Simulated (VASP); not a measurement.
Here is a VASP 6.6.1 calculation.

The input INCAR:

```
PREC     = Accurate       # precision mode
ENCUT    = 500            # plane-wave cutoff, eV
EDIFF    = 1E-6           # SCF threshold, eV
ISMEAR   = 0              # smearing method
SIGMA    = 0.05           # smearing width, eV
LREAL    = False          # projectors in reciprocal space
LASPH    = True           # aspherical terms in the spheres
NELM     = 200            # most SCF steps
ALGO     = Normal         # electronic algorithm
ISIF     = 2              # what is computed and relaxed
LWAVE    = False          # write WAVECAR
LCHARG   = True           # write CHGCAR
LELF     = True           # ELF
LVHAR    = True         
NBANDS   = 15             # bands
GGA_COMPAT= False        
LMAXMIX  = 6              # l up to which the mixer works
```

File KPOINTS:

```
Automatic mesh
0
Gamma
  6 6 6
```

Contents of POSCAR:

```
AcAs
1.0
    0.0000000000      3.5258435253      3.5258435253
    3.5258435253      0.0000000000      3.5258435253
    3.5258435253      3.5258435253      0.0000000000
Ac As
1 1
Direct
    0.0000000000      0.0000000000      0.0000000000
    0.2500000000      0.2500000000      0.2500000000
```

Potentials or basis: VASP PAW LDA potentials, release 64 (Ac, As).

The run is started by

```sh
$ cat potpaw_LDA.64/Ac/POTCAR potpaw_LDA.64/As/POTCAR > POTCAR
$ mpirun -np 1 vasp_std > vasp.out
```

Problem. What does it give for the pressure?

Solution. -2.3 GPa.

Problem. Predict the band gap on the k mesh.

Solution. 0.92 eV (least direct gap 1.37 eV).

Caveat: spin-orbit coupling is left out, which moves the levels of the heavy elements. A k mesh can miss the band edges.

Timing: the LDA single point behind this (2 atoms in its input) took 29 s on one MPI rank of AMD EPYC 7R43 (Zen 3). The host was shared with other jobs, which can slow a run.
